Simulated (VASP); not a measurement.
# Cd4Se (P-4m2) in VASP: single point with PBE

Aim: the single point of Cd4Se with PBE.

Everything below comes from runs of VASP 6.6.1. Logs are shortened: lines on timing, memory, paths and dates and some standing lists are left out, and cuts for length are marked.

## Step 1: The cell of the first run

Symmetry: P-4m2, No. 115, tetragonal system. The conventional cell has a = 4.240 Å, b = 4.240 Å, c = 7.845 Å, α = 90.00°, β = 90.00°, γ = 90.00°. Cd (site symmetry 2mm) has 2 Se at 2.71 Å and 4 Cd at 3.08 Å within 3.6 Å. Within 4.0 Å of Cd (site symmetry -4m2) lie 8 Cd at 3.00 to 3.08 Å and 2 Se at 3.92 Å. Within 3.9 Å of Cd (site symmetry -4m2) lie 8 Cd at 3.00 to 3.08 Å. Within 3.6 Å of Se (site symmetry -4m2) lie 4 Cd at 2.71 Å.

## Step 2: Single point, PBE

POSCAR reads:

```
Cd4Se
1.0
    4.2395343007      0.0000000000      0.0000000000
    0.0000000000      4.2395343007      0.0000000000
    0.0000000000      0.0000000000      7.8446134626
Cd Se
4 1
Direct
    0.5000000000      0.0000000000      0.7839837948
    0.0000000000      0.5000000000      0.2160162052
    0.0000000000      0.0000000000      0.5000000000
    0.5000000000      0.5000000000      0.5000000000
    0.0000000000      0.0000000000      0.0000000000
```

INCAR.step1 reads:

```
SYSTEM = Cd4Se
  ALGO = Normal
  EDIFF = 1E-6
  ENCUT = 520
  GGA = PE
  ISIF = 2
  ISMEAR = 0
  LASPH = .True.
  LCHARG = .True.
  LREAL = .False.
  LWAVE = .False.
  NBANDS = 35
  NELM = 100
  PREC = Accurate
  SIGMA = 0.1
```

KPOINTS.step1 reads:

```
k-points
0
Gamma
  8 8 4
  0 0 0
```

INCAR.step2 reads:

```
SYSTEM = Cd4Se
  ALGO = Normal
  EDIFF = 1E-6
  ENCUT = 520
  GGA = PE
  ICHARG = 11
  ISIF = 2
  ISMEAR = -5
  LASPH = .True.
  LCHARG = .False.
  LORBIT = 11
  LREAL = .False.
  LWAVE = .False.
  NEDOS = 1001
  NELM = 100
  PREC = Accurate
  SIGMA = 0.1
```

KPOINTS.step2 reads:

```
k-points
0
Gamma
  12 12 6
  0 0 0
```

Potentials or basis: VASP PAW PBE potentials, release 64 (Cd, Se).

Run with:

```sh
$ cat potpaw_PBE.64/Cd/POTCAR potpaw_PBE.64/Se/POTCAR > POTCAR
$ cp INCAR.step1 INCAR
$ cp KPOINTS.step1 KPOINTS
$ mpirun -np 1 vasp_std > vasp.out
$ cp INCAR.step2 INCAR
$ cp KPOINTS.step2 KPOINTS
$ mpirun -np 1 vasp_std > vasp.out
```

OUTCAR:

```text
SYSTEM = Cd4Se
   EDIFF = 1E-6
   ENCUT = 520
   GGA = PE
   ICHARG = 11
   ISIF = 2
   ISMEAR = -5
   LASPH = .True.
   LORBIT = 11
   LREAL = .False.
   NELM = 100
   PREC = Accurate

 ion  position               nearest neighbor table
   1  0.500  0.000  0.784-   5 2.71   5 2.71   3 3.08   4 3.08   3 3.08   4 3.08
   2  0.000  0.500  0.216-   5 2.71   5 2.71   3 3.08   3 3.08   4 3.08   4 3.08
   3  0.000  0.000  0.500-   4 3.00   4 3.00   4 3.00   4 3.00   2 3.08   1 3.08   1 3.08   2 3.08

   4  0.500  0.500  0.500-   3 3.00   3 3.00   3 3.00   3 3.00   2 3.08   2 3.08   1 3.08   1 3.08

   5  0.000  0.000  0.000-   1 2.71   2 2.71   2 2.71   1 2.71

  LATTYP: Found a simple tetragonal cell.
 ALAT       =     4.2395343007
 C/A-ratio  =     1.8503479171

  Lattice vectors:

 A1 = (   4.2395343007,   0.0000000000,   0.0000000000)
 A2 = (   0.0000000000,   4.2395343007,   0.0000000000)
 A3 = (   0.0000000000,   0.0000000000,   7.8446134626)

Analysis of symmetry for initial positions (statically):
=====================================================================
 Subroutine PRICEL returns:
 Original cell was already a primitive cell.

 Routine SETGRP: Setting up the symmetry group for a
 simple tetragonal supercell.

 Subroutine GETGRP returns: Found  8 space group operations
 (whereof  8 operations were pure point group operations)
 out of a pool of 16 trial point group operations.

The static configuration has the point symmetry D_2d.

Analysis of symmetry for dynamics (positions and initial velocities):
=====================================================================
 Subroutine PRICEL returns:
 Original cell was already a primitive cell.

 Routine SETGRP: Setting up the symmetry group for a
 simple tetragonal supercell.

 Subroutine GETGRP returns: Found  8 space group operations
 (whereof  8 operations were pure point group operations)
 out of a pool of 16 trial point group operations.

The dynamic configuration has the point symmetry D_2d.

 Subroutine INISYM returns: Found  8 space group operations
 (whereof  8 operations are pure point group operations),
 and found     1 'primitive' translations

----------------------------------------------------------------------------------------

                                     Primitive cell

  volume of cell :     140.9963

  direct lattice vectors                    reciprocal lattice vectors
     4.239534301  0.000000000  0.000000000     0.235874964  0.000000000  0.000000000
     0.000000000  4.239534301  0.000000000     0.000000000  0.235874964  0.000000000
     0.000000000  0.000000000  7.844613463     0.000000000  0.000000000  0.127476007

  length of vectors
     4.239534301  4.239534301  7.844613463     0.235874964  0.235874964  0.127476007

  position of ions in fractional coordinates (direct lattice)
     0.500000000  0.000000000  0.783983795
     0.000000000  0.500000000  0.216016205
     0.000000000  0.000000000  0.500000000
     0.500000000  0.500000000  0.500000000
     0.000000000  0.000000000  0.000000000

  ion indices of the primitive-cell ions
   primitive index   ion index
                 1           1
                 2           2
                 3           3
                 4           4
                 5           5

----------------------------------------------------------------------------------------

 KPOINTS: k-points

Automatic generation of k-mesh.
 Grid dimensions read from file:
 generate k-points for:   12   12    6

 Generating k-lattice:

  Cartesian coordinates                     Fractional coordinates (reciprocal lattice)
     0.019656247  0.000000000  0.000000000     0.083333333  0.000000000  0.000000000
     0.000000000  0.019656247  0.000000000     0.000000000  0.083333333  0.000000000
     0.000000000  0.000000000  0.021246001     0.000000000  0.000000000  0.166666667

  Length of vectors
     0.019656247  0.019656247  0.021246001

  Shift w.r.t. Gamma in fractional coordinates (k-lattice)
     0.000000000  0.000000000  0.000000000

 TETIRR: Found   1296 inequivalent tetrahedra from     5184

 Subroutine IBZKPT returns following result:
 ===========================================

 Found    112 irreducible k-points:

 Following reciprocal coordinates:
            Coordinates               Weight
  0.000000  0.000000  0.000000      1.000000
  0.083333  0.000000  0.000000      4.000000
  0.166667  0.000000  0.000000      4.000000
  0.250000  0.000000  0.000000      4.000000
  0.333333  0.000000  0.000000      4.000000
  0.416667  0.000000  0.000000      4.000000
[... 16 lines left out ...]
  0.333333  0.333333  0.000000      4.000000
  0.416667  0.333333  0.000000      8.000000
 [... further k-points ...]
   k-points           NKPTS =    112   k-points in BZ     NKDIM =    112   number of bands    NBANDS=     32
   number of dos      NEDOS =   1001   number of ions     NIONS =      5
   total plane-waves  NPLWV =  61440
   dimension x,y,z NGX =    32 NGY =   32 NGZ =   60
   dimension x,y,z NGXF=    64 NGYF=   64 NGZF=  120
   ions per type =               4   1
   NGX,Y,Z   is equivalent  to a cutoff of  12.55, 12.55, 12.72 a.u.
   NGXF,Y,Z  is equivalent  to a cutoff of  25.10, 25.10, 25.43 a.u.
 SYSTEM =  Cd4Se
   PREC   = accura    normal or accurate (medium, high low for compatibility)
   ISTART =      0    job   : 0-new  1-cont  2-samecut
   ICHARG =     11    charge: 1-file 2-atom 10-const
   ISPIN  =      1    spin polarized calculation?
   LNONCOLLINEAR =      F non collinear calculations
   LSORBIT =      F    spin-orbit coupling
   LASPH  =      T    aspherical Exc in radial PAW
   ENCUT  =  520.0 eV  38.22 Ry    6.18 a.u.   7.88  7.88 14.59*2*pi/ulx,y,z
   NELM   =    100;   NELMIN=  2; NELMDL=  0     # of ELM steps
   EDIFF  = 0.1E-05   stopping-criterion for ELM
   LREAL  =      F    real-space projection
   EDIFFG = 0.1E-04   stopping-criterion for IOM
   NSW    =      0    number of steps for IOM
   IBRION =     -1    ionic relax: 0-MD 1-quasi-New 2-CG
   NFREE  =      0    steps in history (QN), initial steepest desc. (CG)
   ISIF   =      2    stress and relaxation
   ISYM   =      2    0-nonsym 1-usesym 2-fastsym
   POTIM  = 0.5000    time-step for ionic-motion
   TEBEG  =    0.0;   TEEND  =   0.0 temperature during run
   PSTRESS=    0.0 pullay stress
   NELECT =      54.0000    total number of electrons
   NUPDOWN=      -1.0000    fix difference up-down
   EMIN   =  10.00;   EMAX   =-10.00  energy-range for DOS
   EFERMI =   0.00;   METHOD = LEGACY
   ISMEAR =    -5;   SIGMA  =   0.10  broadening in eV -4-tet -1-fermi 0-gaus
   EFERMI_NEDOS =   21; number of points for ismear=-14 and -15
   IALGO  =     38    algorithm
   IMIX   =      4    mixing-type and parameters
     AMIX     =   0.40;   BMIX     =  1.00
     AMIX_MAG =   1.60;   BMIX_MAG =  1.00
  volume/ion in A,a.u.               =      28.20       190.30
  Fermi-wavevector in a.u.,A,eV,Ry     =   1.188877  2.246651 19.230851  1.413428
  Thomas-Fermi vector in A             =   2.324996
   LORBIT       =     11    0 simple, 1 ext, 2 COOP (PROOUT), +10 PAW based schemes
   GGA     = PE    functional components
   LHFCALC =     F    Hartree Fock is set to
   AEXX    =    0.0000 exact exchange contribution
   IVDW    =     0    specifies the selected vdW correction
   LEPSILON=     F    determine dielectric tensor
   LRPA    =     F    only Hartree local field effects (RPA)
 non-spin polarized calculation
 Fermi weights with tetrahedron method with Bloechl corrections
  energy-cutoff  :      520.00
  volume of cell :      141.00
 maximum number of plane-waves:      3824
 NGX is ok and might be reduce to    32

 number of electron      54.0000034 magnetization

 Free energy of the ion-electron system (eV)
  ---------------------------------------------------
  ext. energy  EPLUGINS =         0.00000000
  ---------------------------------------------------
  free energy    TOTEN  =        -7.02592882 eV

  energy without entropy =       -7.02592882  energy(sigma->0) =       -7.02592882

 E-fermi :   1.5439     XC(G=0):  -9.2638

 val. band max:        1.6161007569   @ k =   0.5000   0.2500   0.5000
 cond. band min:       1.4750763764   @ k =   0.5000   0.0000   0.3333
 fundamental gap:     -0.1410243805
 Fermi energy:         1.5438512486

 k-point     1 :       0.0000    0.0000    0.0000
  band No.  band energies     occupation
      1     -11.6322      2.00000
      2      -8.0680      2.00000
      3      -7.9894      2.00000
      4      -7.8197      2.00000
      5      -7.7677      2.00000
      6      -7.7677      2.00000
[... 24 lines left out ...]
     31       5.0030      0.00000
     32       6.2734      0.00000

 k-point     2 :       0.0833    0.0000    0.0000
  band No.  band energies     occupation
      1     -11.6228      2.00000
      2      -8.0483      2.00000
      3      -7.9702      2.00000
      4      -7.8059      2.00000
      5      -7.7608      2.00000
      6      -7.7509      2.00000
[... 24 lines left out ...]
     31       5.1484      0.00000
     32       5.7173      0.00000
[... 733 lines left out ...]
     31       4.4705      0.00000
     32       5.0158      0.00000

 k-point    24 :       0.4167    0.3333    0.0000
  band No.  band energies     occupation
      1     -11.4022      2.00000
      2      -7.8020      2.00000
      3      -7.7221      2.00000
      4      -7.6564      2.00000
      5      -7.6316      2.00000
      6      -7.5044      2.00000
[... 24 lines left out ...]
     31       4.4155      0.00000
     32       4.6839      0.00000

 [... further k-points ...]

------------------------ aborting loop because EDIFF is reached ----------------------------------------

  FORCE on cell =-STRESS in cart. coord.  units (eV):
  Direction    XX          YY          ZZ          XY          YZ          ZX
  --------------------------------------------------------------------------------------
  -------------------------------------------------------------------------------------
  Total        0.6840302      0.6840302      0.7822903      0.0000000      0.0000000      0.0000000
  in kB        7.7728096      7.7728096      8.8893631      0.0000000      0.0000000      0.0000000
  external PRESSURE =       8.1449941 kB  Pullay stress =       0.0000000 kB

 VOLUME and BASIS-vectors are now :
 -----------------------------------------------------------------------------
  energy-cutoff  :      520.00
  volume of cell :      141.00
      direct lattice vectors                 reciprocal lattice vectors
     4.239534301  0.000000000  0.000000000     0.235874964  0.000000000  0.000000000
     0.000000000  4.239534301  0.000000000     0.000000000  0.235874964  0.000000000
     0.000000000  0.000000000  7.844613463     0.000000000  0.000000000  0.127476007

 POSITION                                       TOTAL-FORCE (eV/Angst)
 -----------------------------------------------------------------------------------
      2.11977      0.00000      6.15005        -0.000000      0.000000     -0.027508
      0.00000      2.11977      1.69456        -0.000000      0.000000      0.027508
      0.00000      0.00000      3.92231         0.000000      0.000000      0.000000
      2.11977      2.11977      3.92231        -0.000000     -0.000000      0.000000
      0.00000      0.00000      0.00000        -0.000000      0.000000      0.000000
 -----------------------------------------------------------------------------------
    total drift:                                0.000000      0.000000     -0.000000

  FREE ENERGIE OF THE ION-ELECTRON SYSTEM (eV)
  ---------------------------------------------------
  free  energy   TOTEN  =        -7.0259288238 eV

  energy  without entropy=       -7.0259288238  energy(sigma->0) =       -7.02592882

 total charge

# of ion       s       p       d       tot
------------------------------------------
    1        0.500   0.254   9.515  10.269
    2        0.500   0.254   9.515  10.269
    3        0.587   0.237   9.495  10.319
    4        0.578   0.263   9.479  10.320
    5        1.463   2.325   0.020   3.808
--------------------------------------------------
tot          3.628   3.334  38.024  44.986
```

Run time: 4.5 min. Hardware: 1 thread of Intel Xeon Platinum 8259CL at 2.50GHz (Skylake/Cascade Lake), shared host; peak memory 0.53 GiB.

What came out:

- Valence electrons inside the program's atomic spheres: Cd 10.27, 10.32 (each value once); Se 3.81
